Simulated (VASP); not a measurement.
# C (P6_3/mmc) in VASP: single point with PBE

Aim: the single point of C with PBE.

All numbers are computed with VASP 6.6.1; they aren't measurements. Logs are shortened: lines on timing, memory, paths and dates and some standing lists are left out, and cuts for length are marked.

## (1) The cell of the first run

It takes space group P6_3/mmc (No. 194, hexagonal). The conventional cell has a = 2.512 Å, b = 2.512 Å, c = 4.180 Å, α = 90.00°, β = 90.00°, γ = 120.00°. Within 2.1 Å of C (site symmetry 3m) lie 4 C at 1.54 to 1.57 Å.

## (2) Single point, PBE

The input, POSCAR:

```
C
1.0
    2.5115649967      0.0000000000      0.0000000000
   -1.2557824983      2.1750790905      0.0000000000
    0.0000000000      0.0000000000      4.1803736140
C
4
Direct
    0.6666666667      0.3333333333      0.5627307811
    0.3333333333      0.6666666667      0.0627307811
    0.6666666667      0.3333333333      0.9372692189
    0.3333333333      0.6666666667      0.4372692189
```

The input, INCAR.step1:

```
ALGO     = Normal         # electronic algorithm
EDIFF    = 1E-6           # SCF threshold, eV
ENCUT    = 520            # plane-wave cutoff, eV
GGA      = PE             # functional
GGA_COMPAT= F            
ISIF     = 2              # what is computed and relaxed
ISMEAR   = 0              # smearing method
LASPH    = T              # aspherical terms in the spheres
LCHARG   = T              # write CHGCAR
LORBIT   = 11             # projections on sites
LREAL    = F              # projectors in reciprocal space
LWAVE    = F              # write WAVECAR
NBANDS   = 16             # bands
NEDOS    = 2001           # points of the DOS
NELM     = 120            # most SCF steps
PREC     = Accurate       # precision mode
SIGMA    = 0.02           # smearing width, eV
```

The input, KPOINTS.step1:

```
k-points
0
Gamma
  12 12 6
```

The input, INCAR.step2:

```
ALGO     = Normal         # electronic algorithm
EDIFF    = 1E-6           # SCF threshold, eV
ENCUT    = 520            # plane-wave cutoff, eV
GGA      = PE             # functional
GGA_COMPAT= F            
ICHARG   = 11             # starting density
ISIF     = 2              # what is computed and relaxed
ISMEAR   = -5             # smearing method
LASPH    = T              # aspherical terms in the spheres
LCHARG   = F              # write CHGCAR
LORBIT   = 10             # projections on sites
LREAL    = F              # projectors in reciprocal space
LWAVE    = F              # write WAVECAR
NEDOS    = 2001           # points of the DOS
NELM     = 120            # most SCF steps
PREC     = Accurate       # precision mode
SIGMA    = 0.02           # smearing width, eV
```

The input, KPOINTS.step2:

```
k-points
0
Gamma
  18 18 9
```

Potentials or basis: VASP PAW PBE potentials, release 64 (C).

Launch:

```sh
cat potpaw_PBE.64/C/POTCAR > POTCAR
cp INCAR.step1 INCAR
cp KPOINTS.step1 KPOINTS
mpirun -np 1 vasp_std > vasp.out
cp INCAR.step2 INCAR
cp KPOINTS.step2 KPOINTS
mpirun -np 1 vasp_std > vasp.out
```

OUTCAR:

```text
EDIFF = 1E-6
   ENCUT = 520
   GGA = PE
   ICHARG = 11
   ISIF = 2
   ISMEAR = -5
   LASPH = T
   LORBIT = 10
   LREAL = F
   NELM = 120
   PREC = Accurate

 ion  position               nearest neighbor table
   1  0.667  0.333  0.563-   4 1.54   4 1.54   4 1.54   3 1.57
   2  0.333  0.667  0.063-   3 1.54   3 1.54   3 1.54   4 1.57
   3  0.667  0.333  0.937-   2 1.54   2 1.54   2 1.54   1 1.57
   4  0.333  0.667  0.437-   1 1.54   1 1.54   1 1.54   2 1.57

  LATTYP: Found a hexagonal cell.
 ALAT       =     2.5115649967
 C/A-ratio  =     1.6644497035

  Lattice vectors:

 A1 = (   2.5115649967,   0.0000000000,   0.0000000000)
 A2 = (  -1.2557824983,   2.1750790905,   0.0000000000)
 A3 = (   0.0000000000,   0.0000000000,   4.1803736140)

Analysis of symmetry for initial positions (statically):
=====================================================================
 Subroutine PRICEL returns:
 Original cell was already a primitive cell.

 Routine SETGRP: Setting up the symmetry group for a
 hexagonal supercell.

 Subroutine GETGRP returns: Found 24 space group operations
 (whereof 12 operations were pure point group operations)
 out of a pool of 24 trial point group operations.

The static configuration has the point symmetry D_3d.
 The point group associated with its full space group is D_6h.

Analysis of symmetry for dynamics (positions and initial velocities):
=====================================================================
 Subroutine PRICEL returns:
 Original cell was already a primitive cell.

 Routine SETGRP: Setting up the symmetry group for a
 hexagonal supercell.

 Subroutine GETGRP returns: Found 24 space group operations
 (whereof 12 operations were pure point group operations)
 out of a pool of 24 trial point group operations.

The dynamic configuration has the point symmetry D_3d.
 The point group associated with its full space group is D_6h.

 Subroutine INISYM returns: Found 24 space group operations
 (whereof 12 operations are pure point group operations),
 and found     1 'primitive' translations

----------------------------------------------------------------------------------------

                                     Primitive cell

  volume of cell :      22.8368

  direct lattice vectors                    reciprocal lattice vectors
     2.511564997  0.000000000  0.000000000     0.398158121  0.229876698  0.000000000
    -1.255782498  2.175079091  0.000000000     0.000000000  0.459753397  0.000000000
     0.000000000  0.000000000  4.180373614     0.000000000  0.000000000  0.239213069

  length of vectors
     2.511564997  2.511564997  4.180373614     0.459753397  0.459753397  0.239213069

  position of ions in fractional coordinates (direct lattice)
     0.666666667  0.333333333  0.562730781
     0.333333333  0.666666667  0.062730781
     0.666666667  0.333333333  0.937269219
     0.333333333  0.666666667  0.437269219

  ion indices of the primitive-cell ions
   primitive index   ion index
                 1           1
                 2           2
                 3           3
                 4           4

----------------------------------------------------------------------------------------

 KPOINTS: k-points

Automatic generation of k-mesh.
 Grid dimensions read from file:
 generate k-points for:   18   18    9

 Generating k-lattice:

  Cartesian coordinates                     Fractional coordinates (reciprocal lattice)
     0.022119896  0.012770928  0.000000000     0.055555556  0.000000000  0.000000000
     0.000000000  0.025541855  0.000000000     0.000000000  0.055555556  0.000000000
     0.000000000  0.000000000  0.026579230     0.000000000  0.000000000  0.111111111

  Length of vectors
     0.025541855  0.025541855  0.026579230

  Shift w.r.t. Gamma in fractional coordinates (k-lattice)
     0.000000000  0.000000000  0.000000000

 TETIRR: Found   2805 inequivalent tetrahedra from    17496

 Subroutine IBZKPT returns following result:
 ===========================================

 Found    185 irreducible k-points:

 Following reciprocal coordinates:
            Coordinates               Weight
  0.000000  0.000000  0.000000      1.000000
  0.055556  0.000000  0.000000      6.000000
  0.111111  0.000000  0.000000      6.000000
  0.166667  0.000000  0.000000      6.000000
  0.222222  0.000000  0.000000      6.000000
  0.277778  0.000000  0.000000      6.000000
[... 16 lines left out ...]
  0.333333  0.111111  0.000000     12.000000
  0.388889  0.111111  0.000000     12.000000
 [... further k-points ...]
   k-points           NKPTS =    185   k-points in BZ     NKDIM =    185   number of bands    NBANDS=     12
   number of dos      NEDOS =   2001   number of ions     NIONS =      4
   total plane-waves  NPLWV =  12800
   dimension x,y,z NGX =    20 NGY =   20 NGZ =   32
   dimension x,y,z NGXF=    40 NGYF=   40 NGZF=   64
   ions per type =               4
   NGX,Y,Z   is equivalent  to a cutoff of  13.24, 13.24, 12.73 a.u.
   NGXF,Y,Z  is equivalent  to a cutoff of  26.48, 26.48, 25.45 a.u.
 SYSTEM =  unknown system
   PREC   = accura    normal or accurate (medium, high low for compatibility)
   ISTART =      0    job   : 0-new  1-cont  2-samecut
   ICHARG =     11    charge: 1-file 2-atom 10-const
   ISPIN  =      1    spin polarized calculation?
   LNONCOLLINEAR =      F non collinear calculations
   LSORBIT =      F    spin-orbit coupling
   LASPH  =      T    aspherical Exc in radial PAW
   ENCUT  =  520.0 eV  38.22 Ry    6.18 a.u.   4.67  4.67  7.77*2*pi/ulx,y,z
   NELM   =    120;   NELMIN=  2; NELMDL=  0     # of ELM steps
   EDIFF  = 0.1E-05   stopping-criterion for ELM
   LREAL  =      F    real-space projection
   EDIFFG = 0.1E-04   stopping-criterion for IOM
   NSW    =      0    number of steps for IOM
   IBRION =     -1    ionic relax: 0-MD 1-quasi-New 2-CG
   NFREE  =      0    steps in history (QN), initial steepest desc. (CG)
   ISIF   =      2    stress and relaxation
   ISYM   =      2    0-nonsym 1-usesym 2-fastsym
   POTIM  = 0.5000    time-step for ionic-motion
   TEBEG  =    0.0;   TEEND  =   0.0 temperature during run
   PSTRESS=    0.0 pullay stress
   NELECT =      16.0000    total number of electrons
   NUPDOWN=      -1.0000    fix difference up-down
   EMIN   =  10.00;   EMAX   =-10.00  energy-range for DOS
   EFERMI =   0.00;   METHOD = LEGACY
   ISMEAR =    -5;   SIGMA  =   0.02  broadening in eV -4-tet -1-fermi 0-gaus
   EFERMI_NEDOS =   21; number of points for ismear=-14 and -15
   IALGO  =     38    algorithm
   IMIX   =      4    mixing-type and parameters
     AMIX     =   0.40;   BMIX     =  1.00
     AMIX_MAG =   1.60;   BMIX_MAG =  1.00
  volume/ion in A,a.u.               =       5.71        38.53
  Fermi-wavevector in a.u.,A,eV,Ry     =   1.454019  2.747697 28.765031  2.114170
  Thomas-Fermi vector in A             =   2.571218
   LORBIT       =     10    0 simple, 1 ext, 2 COOP (PROOUT), +10 PAW based schemes
   GGA     = PE    functional components
   LHFCALC =     F    Hartree Fock is set to
   AEXX    =    0.0000 exact exchange contribution
   IVDW    =     0    specifies the selected vdW correction
   LEPSILON=     F    determine dielectric tensor
   LRPA    =     F    only Hartree local field effects (RPA)
 non-spin polarized calculation
 Fermi weights with tetrahedron method with Bloechl corrections
  energy-cutoff  :      520.00
  volume of cell :       22.84
 maximum number of plane-waves:       627
 NGX is ok and might be reduce to    20

 number of electron      16.0000000 magnetization

 Free energy of the ion-electron system (eV)
  ---------------------------------------------------
  ext. energy  EPLUGINS =         0.00000000
  ---------------------------------------------------
  free energy    TOTEN  =       -36.27314071 eV

  energy without entropy =      -36.27314071  energy(sigma->0) =      -36.27314071

 E-fermi :   9.9354     XC(G=0): -13.2127

 val. band max:        9.9186932884   @ k =   0.0000   0.0000   0.0000
 cond. band min:      13.2611370504   @ k =   0.3333   0.3333   0.0000
 fundamental gap:      3.3424437620
 Fermi energy:         9.9354420944

 k-point     1 :       0.0000    0.0000    0.0000
  band No.  band energies     occupation
      1     -11.7765      2.00000
      2      -6.2392      2.00000
      3      -3.6888      2.00000
      4       6.8577      2.00000
      5       6.8577      2.00000
      6       9.4479      2.00000
      7       9.9187      2.00000
      8       9.9187      2.00000
      9      14.8822      0.00000
     10      14.8822      0.00000
     11      15.2484      0.00000
     12      17.9720      0.00000

 k-point     2 :       0.0556    0.0000    0.0000
  band No.  band energies     occupation
      1     -11.7001      2.00000
      2      -6.1701      2.00000
      3      -3.6174      2.00000
      4       6.4609      2.00000
      5       6.6943      2.00000
      6       9.3329      2.00000
      7       9.5813      2.00000
      8       9.7741      2.00000
      9      14.9411      0.00000
     10      15.0937      0.00000
     11      15.3912      0.00000
     12      18.2190      0.00000
[... 301 lines left out ...]
 k-point    23 :       0.3333    0.1111    0.0000
  band No.  band energies     occupation
      1      -7.9337      2.00000
      2      -2.7523      2.00000
      3      -2.6594      2.00000
      4       0.0704      2.00000
      5       2.0302      2.00000
      6       2.6257      2.00000
      7       5.1286      2.00000
      8       6.1720      2.00000
      9      15.5697      0.00000
     10      16.5800      0.00000
     11      18.6371      0.00000
     12      20.2487      0.00000

 k-point    24 :       0.3889    0.1111    0.0000
  band No.  band energies     occupation
      1      -6.9571      2.00000
      2      -3.8648      2.00000
      3      -1.8401      2.00000
      4       0.5835      2.00000
      5       0.8282      2.00000
      6       2.4705      2.00000
      7       4.3306      2.00000
      8       5.9578      2.00000
      9      15.6071      0.00000
     10      16.1647      0.00000
     11      19.0671      0.00000
     12      20.4312      0.00000

 [... further k-points ...]

------------------------ aborting loop because EDIFF is reached ----------------------------------------

  FORCE on cell =-STRESS in cart. coord.  units (eV):
  Direction    XX          YY          ZZ          XY          YZ          ZX
  --------------------------------------------------------------------------------------
  -------------------------------------------------------------------------------------
  Total        0.0976561      0.0976561      0.0796990      0.0000000      0.0000000      0.0000000
  in kB        6.8513368      6.8513368      5.5915094      0.0000000      0.0000000      0.0000000
  external PRESSURE =       6.4313943 kB  Pullay stress =       0.0000000 kB

 VOLUME and BASIS-vectors are now :
 -----------------------------------------------------------------------------
  energy-cutoff  :      520.00
  volume of cell :       22.84
      direct lattice vectors                 reciprocal lattice vectors
     2.511564997  0.000000000  0.000000000     0.398158121  0.229876698  0.000000000
    -1.255782498  2.175079091  0.000000000     0.000000000  0.459753397  0.000000000
     0.000000000  0.000000000  4.180373614     0.000000000  0.000000000  0.239213069

 POSITION                                       TOTAL-FORCE (eV/Angst)
 -----------------------------------------------------------------------------------
      1.25578      0.72503      2.35242        -0.000000     -0.000000      0.004112
     -0.00000      1.45005      0.26224         0.000000     -0.000000      0.004112
      1.25578      0.72503      3.91814        -0.000000      0.000000     -0.004112
     -0.00000      1.45005      1.82795         0.000000      0.000000     -0.004112
 -----------------------------------------------------------------------------------
    total drift:                               -0.000000      0.000000      0.000000

  FREE ENERGIE OF THE ION-ELECTRON SYSTEM (eV)
  ---------------------------------------------------
  free  energy   TOTEN  =       -36.2731407133 eV

  energy  without entropy=      -36.2731407133  energy(sigma->0) =      -36.27314071

 total charge

# of ion       s       p       d       tot
------------------------------------------
    1        0.830   1.740   0.000   2.569
    2        0.830   1.740   0.000   2.569
    3        0.830   1.740   0.000   2.569
    4        0.830   1.740   0.000   2.569
--------------------------------------------------
tot          3.318   6.959   0.000  10.278
```

It took 44 s on 1 thread of Intel Xeon 8481C, shared host; peak memory 0.15 GiB.

Results:

* Valence electrons inside the program's atomic spheres: C 2.57

Levels at points of the mesh, in eV from the valence-band top:
```tsv
k point	band 4	band 5	band 6	band 7	band 8	band 9	band 10	band 11	band 12
(0.00, 0.00, 0.00)	-3.06	-3.06	-0.47	0.00	0.00	4.96	4.96	5.33	8.05
(0.50, 0.00, 0.00)	-9.97	-9.20	-6.42	-5.90	-3.12	4.48	8.08	8.28	8.36
```
